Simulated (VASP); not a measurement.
# AlAs (Imm2) in VASP: G0W0 quasiparticle levels with PBE

Aim: the G0W0 quasiparticle levels of AlAs with PBE.

Program: VASP 6.6.1. These are calculated values, not measurements. Logs are shortened: lines on timing, memory, paths and dates and some standing lists are left out, and cuts for length are marked.

**1. The cell of the first run**

It takes space group Imm2 (No. 44, orthorhombic). The conventional cell has a = 4.047 Å, b = 4.056 Å, c = 5.737 Å, α = 90.00°, β = 90.00°, γ = 90.00°. Al (site symmetry mm2) has 4 As at 2.48 Å within 3.3 Å. Within 3.3 Å of As (site symmetry mm2) lie 4 Al at 2.48 Å.

**2. G0W0 quasiparticle levels, PBE**

POSCAR reads:

```
AlAs
1.0
    4.0563329662      0.0000000000      0.0000000000
    0.0000000000      5.7365210943      0.0000000000
    0.0000000000      0.0000000000      4.0474542009
Al As
2 2
Direct
    0.0000000000     -0.0001588909      0.0000000000
    0.5000000000      0.4998411091      0.5000000000
    0.0000000000      0.2501588909      0.5000000000
    0.5000000000      0.7501588909      0.0000000000
```

INCAR.step1 reads:

```
SYSTEM = AlAs
PREC = Accurate
ENCUT = 500
EDIFF = 1E-8
ISMEAR = 0
SIGMA = 0.01
LREAL = .False.
LASPH = .True.
NELM = 60
ALGO = Normal
LWAVE = .True.
LCHARG = .False.
GGA = PE
```

INCAR.step2 reads:

```
SYSTEM = AlAs
PREC = Accurate
ENCUT = 500
EDIFF = 1E-8
ISMEAR = 0
SIGMA = 0.01
LREAL = .False.
LASPH = .True.
NELM = 1
ALGO = Exact
LWAVE = .True.
LCHARG = .False.
GGA = PE
NBANDS = 400
LOPTICS = .True.
ISTART = 1
```

INCAR.step3 reads:

```
SYSTEM = AlAs
PREC = Accurate
ENCUT = 500
EDIFF = 1E-8
ISMEAR = 0
SIGMA = 0.01
LREAL = .False.
LASPH = .True.
ALGO = EVGW0
LWAVE = .False.
LCHARG = .False.
GGA = PE
NELMGW = 1
NBANDS = 400
ENCUTGW = 150.0
NOMEGA = 96
PRECFOCK = Fast
ISTART = 1
NBANDSGW = 16
OMEGAMAX = 20
```

KPOINTS reads:

```
regular mesh
0
Gamma
  4 2 4
  0 0 0
```

Potentials or basis: VASP PAW PBE potentials, release 64 (Al_GW, As_GW).

The run is started by

```console
cat potpaw_PBE.64/Al_GW/POTCAR potpaw_PBE.64/As_GW/POTCAR > POTCAR
cp INCAR.step1 INCAR
mpirun -np 1 vasp_std > vasp.out
cp INCAR.step2 INCAR
mpirun -np 1 vasp_std > vasp.out
cp INCAR.step3 INCAR
mpirun -np 1 vasp_std > vasp.out
```

OUTCAR:

```text
SYSTEM = AlAs
   PREC = Accurate
   ENCUT = 500
   EDIFF = 1E-8
   ISMEAR = 0
   LREAL = .False.
   LASPH = .True.
   GGA = PE
   NELMGW = 1
   ENCUTGW = 150.0
   PRECFOCK = Fast
   ISTART = 1

 ion  position               nearest neighbor table
   1  0.000  1.000  0.000-   3 2.48   3 2.48   4 2.48   4 2.48
   2  0.500  0.500  0.500-   4 2.48   4 2.48   3 2.48   3 2.48
   3  0.000  0.250  0.500-   1 2.48   1 2.48   2 2.48   2 2.48
   4  0.500  0.750  0.000-   2 2.48   2 2.48   1 2.48   1 2.48

  LATTYP: Found a simple orthorhombic cell.
 ALAT       =     4.0474542009
 B/A-ratio  =     1.0021936667
 C/A-ratio  =     1.4173158755

  Lattice vectors:

 A1 = (   0.0000000000,   0.0000000000,   4.0474542009)
 A2 = (   4.0563329662,   0.0000000000,   0.0000000000)
 A3 = (   0.0000000000,   5.7365210943,   0.0000000000)

Analysis of symmetry for initial positions (statically):
=====================================================================
 Subroutine PRICEL returns following result:

  LATTYP: Found a body centered orthorhombic cell.
 ALAT       =     4.0474542009
 B/A-ratio  =     1.0021936667
 C/A-ratio  =     1.4173158755

  Lattice vectors:

 A1 = (  -2.0281664831,  -2.8682605471,  -2.0237271004)
 A2 = (   2.0281664831,  -2.8682605472,   2.0237271004)
 A3 = (  -2.0281664831,   2.8682605472,   2.0237271005)

   2 primitive cells build up your supercell.

 Routine SETGRP: Setting up the symmetry group for a
 simple orthorhombic supercell.

 Subroutine GETGRP returns: Found  4 space group operations
 (whereof  4 operations were pure point group operations)
 out of a pool of  8 trial point group operations.

The static configuration has the point symmetry C_2v.

Analysis of symmetry for dynamics (positions and initial velocities):
=====================================================================
 Subroutine PRICEL returns following result:

  LATTYP: Found a body centered orthorhombic cell.
 ALAT       =     4.0474542009
 B/A-ratio  =     1.0021936667
 C/A-ratio  =     1.4173158755

  Lattice vectors:

 A1 = (  -2.0281664831,  -2.8682605471,  -2.0237271004)
 A2 = (   2.0281664831,  -2.8682605472,   2.0237271004)
 A3 = (  -2.0281664831,   2.8682605472,   2.0237271005)

   2 primitive cells build up your supercell.

 Routine SETGRP: Setting up the symmetry group for a
 simple orthorhombic supercell.

 Subroutine GETGRP returns: Found  4 space group operations
 (whereof  4 operations were pure point group operations)
 out of a pool of  8 trial point group operations.

The dynamic configuration has the point symmetry C_2v.

 Subroutine INISYM returns: Found  4 space group operations
 (whereof  4 operations are pure point group operations),
 and found     2 'primitive' translations

----------------------------------------------------------------------------------------

                                     Primitive cell

  volume of cell :      47.0906

  direct lattice vectors                    reciprocal lattice vectors
    -2.028166483 -2.868260547 -2.023727100    -0.246528085 -0.174321681  0.000000000
     2.028166483 -2.868260547  2.023727100     0.000000000 -0.174321681  0.247068886
    -2.028166483  2.868260547  2.023727100    -0.246528085  0.000000000  0.247068886

  length of vectors
     4.054115098  4.054115098  4.054115098     0.301934008  0.302375731  0.349025975

  position of ions in fractional coordinates (direct lattice)
     0.000158891  0.000158891  0.000000000
     0.749841109  0.249841109  0.500000000

  ion indices of the primitive-cell ions
   primitive index   ion index
                 1           1
                 2           4

----------------------------------------------------------------------------------------

 KPOINTS: regular mesh

Automatic generation of k-mesh.
 Grid dimensions read from file:
 generate k-points for:    4    2    4

 Generating k-lattice:

  Cartesian coordinates                     Fractional coordinates (reciprocal lattice)
     0.061632021  0.000000000  0.000000000     0.250000000  0.000000000  0.000000000
     0.000000000  0.087160840  0.000000000     0.000000000  0.500000000  0.000000000
     0.000000000  0.000000000  0.061767221     0.000000000  0.000000000  0.250000000

  Length of vectors
     0.061632021  0.087160840  0.061767221

  Shift w.r.t. Gamma in fractional coordinates (k-lattice)
     0.000000000  0.000000000  0.000000000

 Subroutine IBZKPT returns following result:
 ===========================================

 Found     18 irreducible k-points:

 Following reciprocal coordinates:
            Coordinates               Weight
  0.000000  0.000000  0.000000      1.000000
  0.250000  0.000000  0.000000      2.000000
  0.500000  0.000000  0.000000      1.000000
  0.000000  0.500000  0.000000      1.000000
  0.250000  0.500000  0.000000      2.000000
  0.500000  0.500000  0.000000      1.000000
[... 10 lines left out ...]
  0.250000  0.500000  0.500000      2.000000
  0.500000  0.500000  0.500000      1.000000
   k-points           NKPTS =     18   k-points in BZ     NKDIM =     32   number of bands    NBANDS=    400
   number of dos      NEDOS =    301   number of ions     NIONS =      4
   total plane-waves  NPLWV =  37800
   dimension x,y,z NGX =    30 NGY =   42 NGZ =   30
   dimension x,y,z NGXF=    60 NGYF=   84 NGZF=   60
   ions per type =               2   2
   NGX,Y,Z   is equivalent  to a cutoff of  12.30, 12.17, 12.32 a.u.
   NGXF,Y,Z  is equivalent  to a cutoff of  24.59, 24.34, 24.64 a.u.
 SYSTEM =  AlAs
   PREC   = accura    normal or accurate (medium, high low for compatibility)
   ISTART =      1    job   : 0-new  1-cont  2-samecut
   ICHARG =      0    charge: 1-file 2-atom 10-const
   ISPIN  =      1    spin polarized calculation?
   LNONCOLLINEAR =      F non collinear calculations
   LSORBIT =      F    spin-orbit coupling
   LASPH  =      T    aspherical Exc in radial PAW
   ENCUT  =  500.0 eV  36.75 Ry    6.06 a.u.   7.40 10.46  7.38*2*pi/ulx,y,z
   NELM   =     60;   NELMIN=  2; NELMDL=  0     # of ELM steps
   EDIFF  = 0.1E-07   stopping-criterion for ELM
   LREAL  =      F    real-space projection
   EDIFFG = 0.1E-06   stopping-criterion for IOM
   NSW    =      0    number of steps for IOM
   IBRION =     -1    ionic relax: 0-MD 1-quasi-New 2-CG
   NFREE  =      0    steps in history (QN), initial steepest desc. (CG)
   ISIF   =      0    stress and relaxation
   ISYM   =      3    0-nonsym 1-usesym 2-fastsym
   POTIM  = 0.5000    time-step for ionic-motion
   TEBEG  =    0.0;   TEEND  =   0.0 temperature during run
   PSTRESS=    0.0 pullay stress
   NELECT =      16.0000    total number of electrons
   NUPDOWN=      -1.0000    fix difference up-down
   EMIN   =  10.00;   EMAX   =-10.00  energy-range for DOS
   EFERMI =   0.00;   METHOD = LEGACY
   ISMEAR =     0;   SIGMA  =   0.01  broadening in eV -4-tet -1-fermi 0-gaus
   EFERMI_NEDOS =   21; number of points for ismear=-14 and -15
   IALGO  =     38    algorithm
   IMIX   =      4    mixing-type and parameters
     AMIX     =   0.40;   BMIX     =  1.00
     AMIX_MAG =   1.60;   BMIX_MAG =  1.00
  volume/ion in A,a.u.               =      23.55       158.89
  Fermi-wavevector in a.u.,A,eV,Ry     =   0.906693  1.713401 11.185236  0.822092
  Thomas-Fermi vector in A             =   2.030411
   LORBIT       =      0    0 simple, 1 ext, 2 COOP (PROOUT), +10 PAW based schemes
   GGA     = PE    functional components
   LHFCALC =     T    Hartree Fock is set to
   PRECFOCK=fast      Normal, Fast or Accurate (Low or Medium for compatibility)
   ENCUT4O =  -1.0   cutoff for four orbital integrals eV
   NKREDX  =     1    reduce k-point grid by
   NKREDY  =     1    reduce k-point grid by
   NKREDZ  =     1    reduce k-point grid by
   AEXX    =    1.0000 exact exchange contribution
   HFSCREEN=    0.0000 screening length (either q_TF or 0.3 A-1)
   HFSCREENC=   0.0000 screening length for correlation (either q_TF or 0.3 A-1)
   ENCUTFOCK=  -1.0 apply spherical cutoff to Coloumb kernel
   IVDW    =     0    specifies the selected vdW correction
   LEPSILON=     F    determine dielectric tensor
   LRPA    =     F    only Hartree local field effects (RPA)
   LRPAFORCE           =     F    calculate RPA forces
   ENCUTGW             = 150.0    cutoff for response function in eV
   ENCUTGWSOFT         = 120.0    soft cutoff for Coulomb kernel in GW response function in eV
   ENCUTLF             =  -1.0    cutoff for local field effects
   NELMGW              =     1    number of iterations in solving QP/BSE equation
   NELMHF              =     1    number of iterations in the inner HF iteration
   NKREDLFX            =     1    NKREDLFY  =   1   NKREDLFZ  =   1
 non-spin polarized calculation
 Gauss-broadening in eV      SIGMA  =   0.01
  energy-cutoff  :      500.00
  volume of cell :       94.18
 maximum number of plane-waves:      2421
 NGX is ok and might be reduce to    30
  NGX = 16; NGY = 24; NGZ = 16
   NGX = 15   NGY = 21   NGZ = 15
 maximum number of plane-waves:       404

 QP shifts <psi_nk| G(iteration)W_0 |psi_nk>: iteration 1
 for sc-GW calculations column KS-energies equals QP-energies in previous step
 and V_xc(KS)=  KS-energies - (<T + V_ion + V_H > + <T+V_H+V_ion>^1  + <V_x>^1)

 k-point   1 :       0.0000    0.0000    0.0000
  band No.  KS-energies  QP-energies   sigma(KS)   V_xc(KS)     V^pw_x(r,r')   Z            occupation Imag(sigma)

      1      -8.5196      -8.9900     -11.5884     -10.8620     -17.7877       0.6475       2.0000       1.0312
      2      -6.6670      -7.0568     -12.3239     -11.7524     -17.7452       0.6821       2.0000       0.7846
      3      -2.1756      -2.8033     -10.7095      -9.7939     -13.9762       0.6856       2.0000       0.2199
      4       1.0390       0.3406     -11.3081     -10.3565     -13.1425       0.7340       2.0000       0.0549
      5       1.0636       0.3651     -11.3146     -10.3633     -13.1463       0.7342       2.0000       0.0547
      6       3.1357       2.5316     -11.9904     -11.1912     -13.0583       0.7559       2.0000       0.0290
[... 8 lines left out ...]
     15      11.8028      11.6876      -7.5459      -7.3919      -2.2353       0.7479       0.0000      -0.2622
     16      12.0604      12.1154      -8.8856      -8.9607      -3.5636       0.7330       0.0000      -0.2334

 k-point   2 :       0.2500    0.0000    0.0000
  band No.  KS-energies  QP-energies   sigma(KS)   V_xc(KS)     V^pw_x(r,r')   Z            occupation Imag(sigma)

      1      -8.1418      -8.5960     -11.6860     -10.9864     -17.7377       0.6492       2.0000       0.9908
      2      -6.6977      -7.0950     -12.3286     -11.7491     -17.7615       0.6856       2.0000       0.7883
      3      -1.9373      -2.5656     -10.7802      -9.8699     -13.9131       0.6903       2.0000       0.1995
      4      -0.1314      -0.8272     -10.6028      -9.6317     -12.7620       0.7164       2.0000       0.0844
      5       0.7057       0.1239     -11.2332     -10.4377     -12.9598       0.7314       2.0000       0.0589
      6       1.4202       0.7354     -11.4073     -10.4794     -13.0974       0.7380       2.0000       0.0482
[... 8 lines left out ...]
     15      10.6100      10.5944      -8.3584      -8.3375      -3.4267       0.7442       0.0000      -0.1755
     16      11.1289      11.2161      -9.2420      -9.3639      -3.6741       0.7156       0.0000      -0.2613

 k-point   3 :       0.5000    0.0000    0.0000
  band No.  KS-energies  QP-energies   sigma(KS)   V_xc(KS)     V^pw_x(r,r')   Z            occupation Imag(sigma)

      1      -7.2562      -7.6881     -12.0276     -11.3921     -17.7068       0.6797       2.0000       0.8819
      2      -7.2562      -7.6881     -12.0276     -11.3921     -17.7068       0.6797       2.0000       0.8819
      3      -1.3244      -1.9461     -10.9052     -10.0166     -13.6841       0.6995       2.0000       0.1501
      4      -1.3244      -1.9461     -10.9052     -10.0166     -13.6841       0.6995       2.0000       0.1501
      5       0.3765      -0.3029     -10.7923      -9.8540     -12.7527       0.7241       2.0000       0.0675
      6       0.3765      -0.3029     -10.7923      -9.8540     -12.7527       0.7241       2.0000       0.0675
[... 274 lines left out ...]
      1      -6.9325      -7.3363     -12.1979     -11.6057     -17.7509       0.6818       2.0000       0.8244
      2      -6.9325      -7.3363     -12.1979     -11.6057     -17.7509       0.6818       2.0000       0.8244
      3      -1.9903      -2.6294     -10.6353      -9.7084     -13.7792       0.6895       2.0000       0.2052
      4      -1.9903      -2.6294     -10.6353      -9.7084     -13.7792       0.6895       2.0000       0.2052
      5       0.5410      -0.1211     -10.9261     -10.0159     -12.7846       0.7274       2.0000       0.0635
      6       0.5410      -0.1211     -10.9261     -10.0159     -12.7846       0.7274       2.0000       0.0635
[... 8 lines left out ...]
     15      10.6214      10.6762      -9.2100      -9.2853      -4.0445       0.7281       0.0000      -0.2021
     16      10.6214      10.6762      -9.2100      -9.2853      -4.0445       0.7281       0.0000      -0.2021

 k-point  18 :       0.5000    0.5000    0.5000
  band No.  KS-energies  QP-energies   sigma(KS)   V_xc(KS)     V^pw_x(r,r')   Z            occupation Imag(sigma)

      1      -6.6360      -7.0136     -12.3499     -11.7921     -17.7781       0.6770       2.0000       0.7688
      2      -6.6360      -7.0136     -12.3499     -11.7921     -17.7781       0.6770       2.0000       0.7688
      3      -1.8557      -2.4831     -10.8327      -9.9256     -13.9259       0.6917       2.0000       0.1932
      4      -1.8557      -2.4831     -10.8327      -9.9256     -13.9259       0.6917       2.0000       0.1932
      5       0.1016      -0.5998     -10.7760      -9.8017     -12.8928       0.7199       2.0000       0.0779
      6       0.1016      -0.5998     -10.7760      -9.8017     -12.8928       0.7199       2.0000       0.0779
[... 8 lines left out ...]
     15       9.1360       9.1101      -8.5126      -8.4778      -3.8486       0.7428       0.0000      -0.1159
     16       9.1360       9.1101      -8.5126      -8.4778      -3.8486       0.7428       0.0000      -0.1159
```

Wall time 19 min (1 thread of Intel Xeon Platinum 8488C (Sapphire Rapids), shared host); peak memory 2.4 GiB.

Results:

```
Quasiparticle gap                                   : 2.04 eV
Least direct quasiparticle gap                      : 2.05 eV
Band gap of the starting levels on the mesh         : 1.48 eV
Least direct gap of the starting levels on the mesh : 1.48 eV
```

Caveat: the k points lie up to 0.55 Å⁻¹ apart; bands, screening cutoff and mesh are small and nothing is extrapolated, so the quasiparticle values aren't converged.
